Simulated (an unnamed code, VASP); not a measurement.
# One calculation of BaO, two programs

File INCAR:

```
PREC = Accurate
ENCUT = 600
EDIFF = 1E-6
ISMEAR = -1
SIGMA = 0.05
LREAL = F
LASPH = T
NELM = 120
ALGO = Normal
ISIF = 2
LWAVE = F
LCHARG = T
GGA = PE
LELF = T
LVHAR = T
NBANDS = 15
GGA_COMPAT = F
```

File KPOINTS:

```
Automatic mesh
0
Gamma
  6 6 6
```

File POSCAR:

```
BaO
1.0
    0.0000000000      2.7500000000      2.7500000000
    2.7500000000      0.0000000000      2.7500000000
    2.7500000000      2.7500000000      0.0000000000
Ba O
1 1
Direct
    0.0000000000      0.0000000000      0.0000000000
    0.5000000000      0.5000000000      0.5000000000
```

File input.yaml:

```yaml
crystal:
  lattice:
    - [0.0, 2.75, 2.75]
    - [2.75, 0.0, 2.75]
    - [2.75, 2.75, 0.0]
  atoms:
    - { symbol: Ba, position: [0.0, 0.0, 0.0] }
    - { symbol: O, position: [0.5, 0.5, 0.5] }
kpoints:
  mp_grid: { grid: [6, 6, 6] }
  band_path:
    path:
      - [0.0, 0.0, 0.0]
      - [0.5, 0.0, 0.5]
      - [0.5, 0.25, 0.75]
      - [0.375, 0.375, 0.75]
      - [0.0, 0.0, 0.0]
      - [0.5, 0.5, 0.5]
      - [0.625, 0.25, 0.625]
      - [0.5, 0.25, 0.75]
    npoints: 10
scf:
  occupations: { method: fermi_dirac, width: 0.05 }
hamiltonian:
  xc: pbe
  pseudopotentials: { kind: all_electron, lapw: { basis_error: 0.001 } }
output:
  forces: true
  stress: true
  eigenvalues: true
```

Alike in both runs: functional PBE; k mesh 6 × 6 × 6; occupations fermi-dirac, width 0.05 eV; no spin polarisation.

```csv
,VASP,unnamed code
version,VASP 6.6.1,unnamed code
potentials or method,"VASP PAW PBE potentials, release 64 (Ba_sv, O), cutoff 600 eV","all-electron LAPW, scalar-relativistic"
task,single point,band structure
```

|  | VASP | unnamed code | unnamed code less VASP |
| --- | --- | --- | --- |
| gap on the k mesh at the Fermi level (eV) | 1.90 | 1.97 | +0.069 |
| least direct gap on the mesh (eV) | 1.90 | 1.97 | +0.069 |
| pressure (GPa) | 4.8 | 3.0 | -1.78 |

The unnamed code ran all-electron here, and VASP with PAW potentials.

Neither program's run includes spin-orbit coupling.

How long it took:

|  | VASP | unnamed code |
| --- | --- | --- |
| wall time | not given | 8.9 s |
| run on | 1 core | 1 thread |
| processor | Intel Xeon 6455B | Arm Neoverse V1 |
| launch command | `mpirun -np 1 vasp_std > vasp.out` | `dft run input.yaml --threads 1 --pin off --max-ram 3072MiB --backend cpu --events-out ev --progress --plain --runs-dir out` |

Each run was timed once on a shared host, so it is rough. A run may also have computed things that aren't shown. The unnamed code was a development build. These times show the scale of the cost.
